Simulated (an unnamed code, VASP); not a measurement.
## One calculation of CsAg2, two programs

```
Cs Ag
1.0
     4.84645    0.00058    0.00402
    -2.42277    4.20525   -0.00189
     0.00920    0.00016   10.90185
Cs Ag
2 4
Direct
  0.99922 0.99854 0.25010
  0.00160 0.00189 0.75003
  0.33353 0.66777 0.99996
  0.33310 0.66610 0.49993
  0.66610 0.33207 0.49998
  0.66645 0.33362 0.00001
```

Change from the starting cell: cell x2, atoms moved at random (sigma 0.15 Å) and cell strained at random (1.5 %), then relaxed without symmetry.

Alike in both runs: functional PBE; k mesh 6 × 6 × 2; occupations gaussian, width 0.2 eV; no spin polarisation.

The unnamed code relaxed the structure, and its values are those at the end. VASP's run is a single point on that final structure, the one shown.

|  | VASP | unnamed code |
| --- | --- | --- |
| version | VASP 6.6.1 | unnamed code |
| potentials or method | VASP PAW PBE potentials, release 64 (Cs_sv, Ag), cutoff 520 eV | scalar-relativistic, plane waves, PAW |
| valence electrons in the cell | 62 | 94 |

```tsv
	VASP	unnamed code	unnamed code less VASP
gap on the k mesh at the Fermi level (eV)	none	none	-
pressure (GPa)	0.0	0.0	0.00
```

A gap of «none» marks a metal or a gap that the smearing closes. With one functional, cell and mesh, what is left measures potentials, basis and numerics. VASP's potentials hold 62 valence electrons a cell and the unnamed code's 94, so a difference there can come from the potentials and not from the codes.

Spin-orbit coupling is off throughout.

Time and hardware:

|  | unnamed code | VASP |
| --- | --- | --- |
| wall time | 7.2 min | not given |
| run on | 1 thread | 1 core |
| processor | Arm Neoverse N1 | Intel Xeon 6975P-C (Granite Rapids) |
| launch command | `dft run input.yaml --threads 1 --pin off --max-ram 2048MiB --backend cpu --events-out ev --progress --plain --runs-dir out` | `mpirun -np 1 vasp_std > vasp.out` |

Each time is that of a single run on a shared host, so it is rough. The unnamed code's time covers its whole relaxation, of 5 steps. The unnamed code was a development build. These times show the scale of the cost.
